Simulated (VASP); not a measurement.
# F (C2/m) in VASP: single point with PBEsol

Aim: the single point of F with PBEsol.

Everything below comes from runs of VASP 6.6.1. Logs are shortened: lines on timing, memory, paths and dates and some standing lists are left out, and cuts for length are marked.

### Step 1. The cell of the first run

It takes space group C2/m (No. 12, monoclinic). Conventional cell: a = 5.301 Å, b = 3.035 Å, c = 7.047 Å, α = 90.00°, β = 107.37°, γ = 90.00°. F (site symmetry m) has 1 F at 1.41 Å within 1.9 Å. F (site symmetry m) has 1 F at 1.41 Å within 1.9 Å.

### Step 2. Single point, PBEsol

Input file INCAR:

```
SYSTEM = F
  PREC = Accurate
  ENCUT = 600
  EDIFF = 1E-6
  ISMEAR = 1
  SIGMA = 0.01
  LREAL = .False.
  LASPH = .True.
  NELM = 120
  ALGO = Normal
  ISIF = 2
  LWAVE = .False.
  LCHARG = .False.
  GGA = PS
  NBANDS = 22
  GGA_COMPAT = .False.
```

Input file KPOINTS:

```
regular mesh
0
Gamma
  8 8 4
  0 0 0
```

Input file POSCAR:

```
F
1.0
    2.6504942700     -1.5173207700      0.0000000000
    2.6504942700      1.5173207700      0.0000000000
   -2.1034238900      0.0000000000      6.7261075100
F
4
Direct
    0.5044951300      0.5044951300      0.4008501100
    0.0853581600      0.0853581600      0.0986032600
    0.4955048700      0.4955048700      0.5991498900
    0.9146418400      0.9146418400      0.9013967400
```

Potentials or basis: VASP PAW PBE potentials, release 64 (F).

Run with:

```bash
$ cat potpaw_PBE.64/F/POTCAR > POTCAR
$ mpirun -np 1 vasp_std > vasp.out
```

OUTCAR:

```text
SYSTEM = F
   PREC = Accurate
   ENCUT = 600
   EDIFF = 1E-6
   ISMEAR = 1
   LREAL = .False.
   LASPH = .True.
   NELM = 120
   ISIF = 2
   GGA = PS

 ion  position               nearest neighbor table
   1  0.504  0.504  0.401-   3 1.41
   2  0.085  0.085  0.099-   4 1.41
   3  0.496  0.496  0.599-   1 1.41
   4  0.915  0.915  0.901-   2 1.41

  LATTYP: Found a base centered monoclinic cell.
 ALAT       =     5.3009885400
 B/A-ratio  =     0.5724671006
 C/A-ratio  =     1.3294376681
 COS(beta)  =    -0.2984708738

  Lattice vectors:

 A1 = (   2.6504942700,  -1.5173207700,   0.0000000000)
 A2 = (   2.6504942700,   1.5173207700,   0.0000000000)
 A3 = (  -2.1034238900,   0.0000000000,   6.7261075100)

Analysis of symmetry for initial positions (statically):
=====================================================================
 Subroutine PRICEL returns:
 Original cell was already a primitive cell.

 Routine SETGRP: Setting up the symmetry group for a
 base centered monoclinic supercell.

 Subroutine GETGRP returns: Found  4 space group operations
 (whereof  4 operations were pure point group operations)
 out of a pool of  4 trial point group operations.

The static configuration has the point symmetry C_2h.

Analysis of symmetry for dynamics (positions and initial velocities):
=====================================================================
 Subroutine PRICEL returns:
 Original cell was already a primitive cell.

 Routine SETGRP: Setting up the symmetry group for a
 base centered monoclinic supercell.

 Subroutine GETGRP returns: Found  4 space group operations
 (whereof  4 operations were pure point group operations)
 out of a pool of  4 trial point group operations.

The dynamic configuration has the point symmetry C_2h.

 Subroutine INISYM returns: Found  4 space group operations
 (whereof  4 operations are pure point group operations),
 and found     1 'primitive' translations

----------------------------------------------------------------------------------------

                                     Primitive cell

  volume of cell :      54.1001

  direct lattice vectors                    reciprocal lattice vectors
     2.650494270 -1.517320770  0.000000000     0.188644060 -0.329528212  0.058993767
     2.650494270  1.517320770  0.000000000     0.188644060  0.329528212  0.058993767
    -2.103423890  0.000000000  6.726107510     0.000000000  0.000000000  0.148674400

  length of vectors
     3.054076324  3.054076324  7.047333843     0.384259923  0.384259923  0.148674400

  position of ions in fractional coordinates (direct lattice)
     0.504495130  0.504495130  0.400850110
     0.085358160  0.085358160  0.098603260
     0.495504870  0.495504870  0.599149890
     0.914641840  0.914641840  0.901396740

  ion indices of the primitive-cell ions
   primitive index   ion index
                 1           1
                 2           2
                 3           3
                 4           4

----------------------------------------------------------------------------------------

 KPOINTS: regular mesh

Automatic generation of k-mesh.
 Grid dimensions read from file:
 generate k-points for:    8    8    4

 Generating k-lattice:

  Cartesian coordinates                     Fractional coordinates (reciprocal lattice)
     0.023580507 -0.041191026  0.007374221     0.125000000  0.000000000  0.000000000
     0.023580507  0.041191026  0.007374221     0.000000000  0.125000000  0.000000000
     0.000000000  0.000000000  0.037168600     0.000000000  0.000000000  0.250000000

  Length of vectors
     0.048032490  0.048032490  0.037168600

  Shift w.r.t. Gamma in fractional coordinates (k-lattice)
     0.000000000  0.000000000  0.000000000

 Subroutine IBZKPT returns following result:
 ===========================================

 Found     78 irreducible k-points:

 Following reciprocal coordinates:
            Coordinates               Weight
  0.000000  0.000000  0.000000      1.000000
  0.125000  0.000000 -0.000000      4.000000
  0.250000  0.000000 -0.000000      4.000000
  0.375000  0.000000 -0.000000      4.000000
  0.500000  0.000000 -0.000000      2.000000
  0.125000  0.125000 -0.000000      2.000000
[... 16 lines left out ...]
  0.125000  0.000000  0.250000      4.000000
  0.250000  0.000000  0.250000      4.000000
 [... further k-points ...]
   k-points           NKPTS =     78   k-points in BZ     NKDIM =     78   number of bands    NBANDS=     22
   number of dos      NEDOS =    301   number of ions     NIONS =      4
   total plane-waves  NPLWV =  32256
   dimension x,y,z NGX =    24 NGY =   24 NGZ =   56
   dimension x,y,z NGXF=    48 NGYF=   48 NGZF=  112
   ions per type =               4
   NGX,Y,Z   is equivalent  to a cutoff of  13.06, 13.06, 13.21 a.u.
   NGXF,Y,Z  is equivalent  to a cutoff of  26.13, 26.13, 26.42 a.u.
 SYSTEM =  F
   PREC   = accura    normal or accurate (medium, high low for compatibility)
   ISTART =      0    job   : 0-new  1-cont  2-samecut
   ICHARG =      2    charge: 1-file 2-atom 10-const
   ISPIN  =      1    spin polarized calculation?
   LNONCOLLINEAR =      F non collinear calculations
   LSORBIT =      F    spin-orbit coupling
   LASPH  =      T    aspherical Exc in radial PAW
   ENCUT  =  600.0 eV  44.10 Ry    6.64 a.u.   6.10  6.10 14.08*2*pi/ulx,y,z
   NELM   =    120;   NELMIN=  2; NELMDL= -5     # of ELM steps
   EDIFF  = 0.1E-05   stopping-criterion for ELM
   LREAL  =      F    real-space projection
   EDIFFG = 0.1E-04   stopping-criterion for IOM
   NSW    =      0    number of steps for IOM
   IBRION =     -1    ionic relax: 0-MD 1-quasi-New 2-CG
   NFREE  =      0    steps in history (QN), initial steepest desc. (CG)
   ISIF   =      2    stress and relaxation
   ISYM   =      2    0-nonsym 1-usesym 2-fastsym
   POTIM  = 0.5000    time-step for ionic-motion
   TEBEG  =    0.0;   TEEND  =   0.0 temperature during run
   PSTRESS=    0.0 pullay stress
   NELECT =      28.0000    total number of electrons
   NUPDOWN=      -1.0000    fix difference up-down
   EMIN   =  10.00;   EMAX   =-10.00  energy-range for DOS
   EFERMI =   0.00;   METHOD = LEGACY
   ISMEAR =     1;   SIGMA  =   0.01  broadening in eV -4-tet -1-fermi 0-gaus
   EFERMI_NEDOS =   21; number of points for ismear=-14 and -15
   IALGO  =     38    algorithm
   IMIX   =      4    mixing-type and parameters
     AMIX     =   0.40;   BMIX     =  1.00
     AMIX_MAG =   1.60;   BMIX_MAG =  1.00
  volume/ion in A,a.u.               =      13.53        91.27
  Fermi-wavevector in a.u.,A,eV,Ry     =   1.314402  2.483859 23.506134  1.727652
  Thomas-Fermi vector in A             =   2.444657
   LORBIT       =      0    0 simple, 1 ext, 2 COOP (PROOUT), +10 PAW based schemes
   GGA     = PS    functional components
   LHFCALC =     F    Hartree Fock is set to
   AEXX    =    0.0000 exact exchange contribution
   IVDW    =     0    specifies the selected vdW correction
   LEPSILON=     F    determine dielectric tensor
   LRPA    =     F    only Hartree local field effects (RPA)
 non-spin polarized calculation
 Methfessel and Paxton  Order N= 1 SIGMA  =   0.01
  energy-cutoff  :      600.00
  volume of cell :       54.10
 maximum number of plane-waves:      1827
   NGX = 13   NGY = 13   NGZ = 29

 number of electron      28.0000014 magnetization

 Free energy of the ion-electron system (eV)
  ---------------------------------------------------
  ext. energy  EPLUGINS =         0.00000000
  ---------------------------------------------------
  free energy    TOTEN  =        -7.75398022 eV

  energy without entropy =       -7.75398022  energy(sigma->0) =       -7.75398022

 E-fermi :  -4.0988     XC(G=0):  -8.5053

 val. band max:       -4.1779244418   @ k =   0.5000   0.5000  -0.0000
 cond. band min:      -1.7720658187   @ k =   0.0000   0.0000   0.0000
 fundamental gap:      2.4058586232
 Fermi energy:        -4.0987694093

 k-point     1 :       0.0000    0.0000    0.0000
  band No.  band energies     occupation
      1     -29.4235      2.00000
      2     -29.2223      2.00000
      3     -23.1416      2.00000
      4     -22.6004      2.00000
      5     -11.3056      2.00000
      6     -10.1481      2.00000
[... 14 lines left out ...]
     21      16.0880      0.00000
     22      19.3524      0.00000

 k-point     2 :       0.1250    0.0000   -0.0000
  band No.  band energies     occupation
      1     -29.3940      2.00000
      2     -29.2042      2.00000
      3     -23.1050      2.00000
      4     -22.6054      2.00000
      5     -11.2594      2.00000
      6     -10.1844      2.00000
[... 14 lines left out ...]
     21      16.3905      0.00000
     22      17.1491      0.00000

 k-point     3 :       0.2500    0.0000   -0.0000
  band No.  band energies     occupation
      1     -29.3203      2.00000
      2     -29.1613      2.00000
      3     -23.0081      2.00000
      4     -22.6254      2.00000
      5     -11.1293      2.00000
      6     -10.2929      2.00000
[... 14 lines left out ...]
     21      15.0499      0.00000
     22      16.1066      0.00000

 k-point     4 :       0.3750    0.0000   -0.0000
  band No.  band energies     occupation
      1     -29.2419      2.00000
      2     -29.1213      2.00000
      3     -22.8846      2.00000
      4     -22.6718      2.00000
      5     -10.9357      2.00000
      6     -10.4703      2.00000
[... 14 lines left out ...]
     21      13.6719      0.00000
     22      15.1265      0.00000

 k-point     5 :       0.5000    0.0000   -0.0000
  band No.  band energies     occupation
      1     -29.2072      2.00000
      2     -29.1066      2.00000
      3     -22.7935      2.00000
      4     -22.7308      2.00000
      5     -10.7304      2.00000
      6     -10.6717      2.00000
[... 417 lines left out ...]
 k-point    22 :       0.0000    0.0000    0.2500
  band No.  band energies     occupation
      1     -29.4031      2.00000
      2     -29.2451      2.00000
      3     -23.0652      2.00000
      4     -22.6800      2.00000
      5     -11.1495      2.00000
      6     -10.3341      2.00000
[... 14 lines left out ...]
     21      18.2158      0.00000
     22      19.4586      0.00000

 k-point    23 :       0.1250    0.0000    0.2500
  band No.  band energies     occupation
      1     -29.3681      2.00000
      2     -29.2329      2.00000
      3     -23.0027      2.00000
      4     -22.7113      2.00000
      5     -11.0483      2.00000
      6     -10.4295      2.00000
[... 14 lines left out ...]
     21      17.1277      0.00000
     22      17.8681      0.00000

 k-point    24 :       0.2500    0.0000    0.2500
  band No.  band energies     occupation
      1     -29.2969      2.00000
      2     -29.1867      2.00000
      3     -22.8982      2.00000
      4     -22.7380      2.00000
      5     -10.8925      2.00000
      6     -10.5482      2.00000
[... 14 lines left out ...]
     21      14.5801      0.00000
     22      15.7465      0.00000

 [... further k-points ...]
[... 5 lines left out ...]
  --------------------------------------------------------------------------------------
  -------------------------------------------------------------------------------------
  Total        0.3221470      0.3314461      0.1953461      0.0000000      0.0000000     -0.0353787
  in kB        9.5403995      9.8157942      5.7851841      0.0000000      0.0000000     -1.0477422
  external PRESSURE =       8.3804593 kB  Pullay stress =       0.0000000 kB

 VOLUME and BASIS-vectors are now :
 -----------------------------------------------------------------------------
  energy-cutoff  :      600.00
  volume of cell :       54.10
      direct lattice vectors                 reciprocal lattice vectors
     2.650494270 -1.517320770  0.000000000     0.188644060 -0.329528212  0.058993767
     2.650494270  1.517320770  0.000000000     0.188644060  0.329528212  0.058993767
    -2.103423890  0.000000000  6.726107510     0.000000000  0.000000000  0.148674400

 POSITION                                       TOTAL-FORCE (eV/Angst)
 -----------------------------------------------------------------------------------
      1.83117      0.00000      2.69616        -0.003844      0.000000     -0.021835
      0.24508      0.00000      0.66322         0.008665      0.000000      0.031844
      1.36640      0.00000      4.02995         0.003844      0.000000      0.021835
      2.95249      0.00000      6.06289        -0.008665      0.000000     -0.031844
 -----------------------------------------------------------------------------------
    total drift:                               -0.000000     -0.000000      0.000000

  FREE ENERGIE OF THE ION-ELECTRON SYSTEM (eV)
  ---------------------------------------------------
  free  energy   TOTEN  =        -7.7539802177 eV

  energy  without entropy=       -7.7539802177  energy(sigma->0) =       -7.75398022
```

It took 2 min on 1 thread of Intel Xeon (Emerald Rapids), shared host; peak memory 0.21 GiB.

What came out:

| Quantity | Value |
| --- | --- |
| Free energy | -7.7540 eV |
| Pressure | 0.8 GPa |
| Largest force | 0.033 eV/Å |
| Band gap on the k mesh | 2.41 eV (least direct gap 2.48 eV) |

Forces in eV/Å, atoms in the order of the input:
```
F   -0.004  0.000 -0.022
F    0.009  0.000  0.032
F    0.004  0.000  0.022
F   -0.009  0.000 -0.032
```

Caveat: this functional lacks dispersion, which holds the molecules together, so the pressure and a relaxed volume are unreliable; the PAW data sets were made with another functional, which shifts forces and pressure a little. A k mesh can miss the band edges.
